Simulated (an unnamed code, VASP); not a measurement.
Given: the input of a run of VASP 6.6.1 on HPbNO4.

Contents of POSCAR:

```
HPbNO4
1.0
    6.4345300000      0.0000000000      0.0087200000
    0.0000000000      4.1108900000      0.0000000000
   -3.1488400000      0.0000000000      7.7202600000
H Pb N O
2 2 2 8
Direct
    0.2935600000      0.0966200000      0.5119500000
    0.7064400000      0.5966200000      0.4880500000
    0.9850400000      0.6050500000      0.2926400000
    0.0149600000      0.1050400000      0.7073600000
    0.5923000000      0.3658700000      0.7929000000
    0.4077000000      0.8658700000      0.2071000000
    0.1282400000      0.0919800000      0.4567200000
    0.4141900000      0.4619000000      0.8056400000
    0.7804200000      0.4654400000      0.8940100000
    0.5839600000      0.1626200000      0.6732500000
    0.8717600000      0.5919800000      0.5432800000
    0.5858100000      0.9619000000      0.1943600000
    0.2195800000      0.9654400000      0.1059900000
    0.4160400000      0.6626200000      0.3267500000
```

Contents of INCAR.step1:

```
SYSTEM = HPbNO4
PREC     = Accurate       ! precision mode
ENCUT    = 520            ! plane-wave cutoff, eV
EDIFF    = 1E-5           ! SCF threshold, eV
ISMEAR   = -1             ! smearing method
SIGMA    = 0.05           ! smearing width, eV
LREAL    = .False.        ! projectors in reciprocal space
LASPH    = .True.         ! aspherical terms in the spheres
NELM     = 80             ! most SCF steps
ALGO     = Normal         ! electronic algorithm
ISIF     = 2              ! what is computed and relaxed
LWAVE    = .True.         ! write WAVECAR
LCHARG   = .False.        ! write CHGCAR
GGA      = PE             ! functional
NBANDS   = 57             ! bands
KPAR     = 2
```

The input INCAR.step2:

```
SYSTEM = HPbNO4
PREC     = Accurate       ! precision mode
ENCUT    = 520            ! plane-wave cutoff, eV
EDIFF    = 1E-6           ! SCF threshold, eV
ISMEAR   = -1             ! smearing method
SIGMA    = 0.05           ! smearing width, eV
LREAL    = .False.        ! projectors in reciprocal space
LASPH    = .True.         ! aspherical terms in the spheres
NELM     = 80             ! most SCF steps
ALGO     = Normal         ! electronic algorithm
ISIF     = 2              ! what is computed and relaxed
LWAVE    = .False.        ! write WAVECAR
LCHARG   = .False.        ! write CHGCAR
GGA      = PE             ! functional
LHFCALC  = .True.         ! exact exchange
AEXX     = 0.25           ! exact-exchange fraction
PRECFOCK = Fast         
ISTART   = 1            
NBANDS   = 57             ! bands
KPAR     = 2
```

Contents of KPOINTS:

```
Automatic mesh
0
Gamma
  2 3 2
  0 0 0
```

Potentials or basis: VASP PAW PBE potentials, release 64 (H, Pb_d, N, O).

Launch:

```bash
$ cat potpaw_PBE.64/H/POTCAR potpaw_PBE.64/Pb_d/POTCAR potpaw_PBE.64/N/POTCAR potpaw_PBE.64/O/POTCAR > POTCAR
$ cp INCAR.step1 INCAR
$ mpirun -np 2 vasp_std > vasp.out
$ cp INCAR.step2 INCAR
$ mpirun -np 2 vasp_std > vasp.out
```

Problem. Set up the same calculation for the unnamed code. Potentials there: unnamed-code PAW.

Solution. As run (the cutoff follows the program's own potentials):

Contents of input.yaml:

```yaml
crystal:
  lattice:
    - [6.43453, 0.0, 0.00872]
    - [0.0, 4.11089, 0.0]
    - [-3.14884, 0.0, 7.72026]
  atoms:
    - { symbol: H, position: [0.29356, 0.09662, 0.51195] }
    - { symbol: H, position: [0.70644, 0.59662, 0.48805] }
    - { symbol: Pb, position: [0.98504, 0.60505, 0.29264] }
    - { symbol: Pb, position: [0.01496, 0.10504, 0.70736] }
    - { symbol: "N", position: [0.5923, 0.36587, 0.7929] }
    - { symbol: "N", position: [0.4077, 0.86587, 0.2071] }
    - { symbol: O, position: [0.12824, 0.09198, 0.45672] }
    - { symbol: O, position: [0.41419, 0.4619, 0.80564] }
    - { symbol: O, position: [0.78042, 0.46544, 0.89401] }
    - { symbol: O, position: [0.58396, 0.16262, 0.67325] }
    - { symbol: O, position: [0.87176, 0.59198, 0.54328] }
    - { symbol: O, position: [0.58581, 0.9619, 0.19436] }
    - { symbol: O, position: [0.21958, 0.96544, 0.10599] }
    - { symbol: O, position: [0.41604, 0.66262, 0.32675] }
hamiltonian:
  xc: pbe0
  pseudopotentials: { kind: paw }
kpoints:
  mp_grid: { grid: [2, 3, 2] }
scf:
  occupations: { method: fermi_dirac, width: 0.05 }
output:
  forces: true
  stress: true
  eigenvalues: true
```

Potentials or basis: unnamed-code PAW.

Command:

```bash
$ dft run input.yaml --threads 8 --pin off --max-ram 20480MiB --backend cpu --events-out ev --progress --plain --runs-dir out
```

Both were run:

|  | VASP | unnamed code | unnamed code less VASP |
| --- | --- | --- | --- |
| gap on the k mesh at the Fermi level (eV) | 5.51 | 5.52 | +0.013 |
| least direct gap on the mesh (eV) | 5.66 | 5.66 | +0.007 |
| pressure (GPa) | -3.6 | -4.3 | -0.77 |
| traceless stress, the component that is largest in VASP (GPa) | -1.02 | -1.71 | -0.691 |
| rms of the force components (eV/Å) | 0.403 | 0.595 | +0.1923 |

Atom by atom the forces differ by 0.197 eV/Å (rms over components).

The k mesh is coarse, so the values compare programs but aren't converged. Neither program's run includes spin-orbit coupling. Noted on VASP's run: the standard files for N, O and F lose accuracy on very short bonds. Noted on the unnamed code's run: odd divisions of the mesh miss points on the zone boundary, where band edges often lie, so the gap on the mesh can be too wide.

Run times:

|  | VASP | unnamed code |
| --- | --- | --- |
| wall time | not given | 29 s |
| run on | 2 cores (one MPI rank each) | 8 threads |
| processor | AMD EPYC 7R13 (Zen 3) | Arm Neoverse V1 |
| launch command | `mpirun -np 2 vasp_std > vasp.out` | `dft run input.yaml --threads 8 --pin off --max-ram 20480MiB --backend cpu --events-out ev --progress --plain --runs-dir out` |

Each run was timed once on a host shared with other jobs, which can slow it. A run may also have computed things that aren't shown. The unnamed code was a development build.
